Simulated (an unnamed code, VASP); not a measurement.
## Two plane-wave programs on Ta4Cd

The input INCAR:

```
SYSTEM = Ta4Cd
ALGO     = Normal         ! electronic algorithm
EDIFF    = 1E-7           ! SCF threshold, eV
EDIFFG   = -0.04          ! ionic threshold
ENCUT    = 600            ! plane-wave cutoff, eV
GGA      = PE             ! functional
IBRION   = 2              ! ionic algorithm
ISIF     = 3              ! what is computed and relaxed
ISMEAR   = 0              ! smearing method
LASPH    = .TRUE.         ! aspherical terms in the spheres
LCHARG   = .FALSE.        ! write CHGCAR
LREAL    = .FALSE.        ! projectors in reciprocal space
LWAVE    = .FALSE.        ! write WAVECAR
NELM     = 60             ! most SCF steps
NSW      = 90             ! ionic steps
PREC     = Accurate       ! precision mode
SIGMA    = 0.1            ! smearing width, eV
```

File KPOINTS:

```
k-points
0
G
  4 4 4
  0 0 0
```

Contents of POSCAR:

```
Ta4Cd
1.0
   -2.8128208600      2.8128208600      2.8128208600
    2.8128208600     -2.8128208600      2.8128208600
    2.8128208600      2.8128208600     -2.8128208600
Ta Cd
4 1
Direct
    0.0000000000      0.0000000000      0.5000000000
    0.0000000000      0.5000000000      0.0000000000
    0.5000000000      0.0000000000      0.0000000000
    0.5000000000      0.5000000000      0.5000000000
    0.0000000000      0.0000000000      0.0000000000
```

Input for the unnamed code:

```yaml
crystal:
  lattice:
    - [-2.81282086, 2.81282086, 2.81282086]
    - [2.81282086, -2.81282086, 2.81282086]
    - [2.81282086, 2.81282086, -2.81282086]
  atoms:
    - { symbol: Ta, position: [0.0, 0.0, 0.5] }
    - { symbol: Ta, position: [0.0, 0.5, 0.0] }
    - { symbol: Ta, position: [0.5, 0.0, 0.0] }
    - { symbol: Ta, position: [0.5, 0.5, 0.5] }
    - { symbol: Cd, position: [0.0, 0.0, 0.0] }
basis:
  ecutwfc: 420
kpoints:
  mp_grid: { grid: [4, 4, 4] }
hamiltonian:
  xc: pbe
scf:
  occupations: { method: gaussian, width: 0.1 }
  lower_state_search: "off"
output:
  forces: true
  stress: true
  eigenvalues: true
relax:
  adjacent_minimum: "off"
  f_tol: 0.04
  max_steps: 70
  cell: { stress_tol: 0.4 }
```

Change from the starting cell: species swapped into the MnGa4 type (Im-3m, No. 229).

Alike in both runs: task relaxation of cell and atoms; functional PBE; k mesh 4 × 4 × 4; occupations gaussian, width 0.1 eV; no spin polarisation.

|  | VASP | unnamed code |
| --- | --- | --- |
| version | VASP 6.6.1 | unnamed code |
| potentials or method | VASP PAW PBE potentials, release 64 (Ta_pv, Cd), cutoff 600 eV | scalar-relativistic, plane waves, PAW |
| valence electrons in the cell | 56 | 72 |

```tsv
	VASP	unnamed code	unnamed code less VASP
gap on the k mesh at the Fermi level, each at its own relaxed structure (eV)	none	none	-
relaxed volume (Å³/atom)	22.70	22.63	-0.075
relaxed length of the cell vector where the two differ most in proportion (Å)	5.283	5.277	-0.0058
```

A gap of «none» marks a metal or a gap that the smearing closes. VASP's potentials hold 56 valence electrons a cell and the unnamed code's 72, so a difference there can come from the potentials and not from the codes.

The k mesh is coarse, so the values compare programs but aren't converged. Spin-orbit coupling is off throughout. Noted on VASP's run: the volume moved by over 15 %.

Cost of the runs:

|  | unnamed code | VASP |
| --- | --- | --- |
| wall time | 11 s | not given |
| run on | 1 thread | 1 core |
| processor | Arm Neoverse V2 | Intel Xeon 8259CL |
| launch command | `dft run input.yaml --threads 1 --pin off --max-ram 2048MiB --backend cpu --events-out ev --progress --plain --runs-dir out` | `mpirun -np 1 vasp_std > vasp.out` |

Each time is that of a single run on a shared host, so it is rough. The unnamed code's time covers its whole relaxation, of 6 steps. The unnamed code was a development build.
